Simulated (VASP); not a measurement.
Input of a VASP 6.6.1 run:

INCAR

```
  ALGO = Normal
  EDIFF = 1E-7
  EDIFFG = -0.01
  ENCUT = 600
  GGA = PE
  GGA_COMPAT = F
  IBRION = 2
  ISIF = 3
  ISMEAR = 0
  LASPH = T
  LCHARG = F
  LREAL = F
  LWAVE = F
  NELM = 120
  NELMIN = 4
  NSW = 100
  PREC = Accurate
  SIGMA = 0.02
```

KPOINTS

```
k-points
0
Gamma
  6 6 4
```

File POSCAR:

```
SiO2
1.0
    4.3705683303     -2.5737406096      0.0000000000
    4.3705683303      2.5737406096      0.0000000000
   -2.8752752760      0.0000000000      8.3576395023
Si O
4 8
Direct
    0.6484358233      0.1015878303      0.3758797820
    0.1015878303      0.6484358233      0.8758797820
    0.2680791679      0.7311138048      0.2506862643
    0.7311138048      0.2680791679      0.7506862643
    0.5014216647      0.3823011232      0.2777017965
    0.8269514916      0.9455250554      0.8020507557
    0.2202562361      0.7482174839      0.0635750141
    0.7482174839      0.2202562361      0.5635750141
    0.4053262683      0.9686747018      0.3593058403
    0.9686747018      0.4053262683      0.8593058403
    0.9455250554      0.8269514916      0.3020507557
    0.3823011232      0.5014216647      0.7777017965
```

Potentials or basis: VASP PAW PBE potentials, release 64 (Si, O).

Launch:

```sh
$ cat potpaw_PBE.64/Si/POTCAR potpaw_PBE.64/O/POTCAR > POTCAR
$ mpirun -np 1 vasp_std > vasp.out
```

(1) Predict the band gap on the k mesh.

Answers

(1) 5.56 eV (least direct gap 5.60 eV).

Caveat: the relaxation stopped at its first step, so nothing moved.

Timing: the PBE cell relaxation behind this (12 atoms in its input) took 10 min on one MPI rank of virtual AMD Turin. The host was shared with other jobs, which can slow a run.
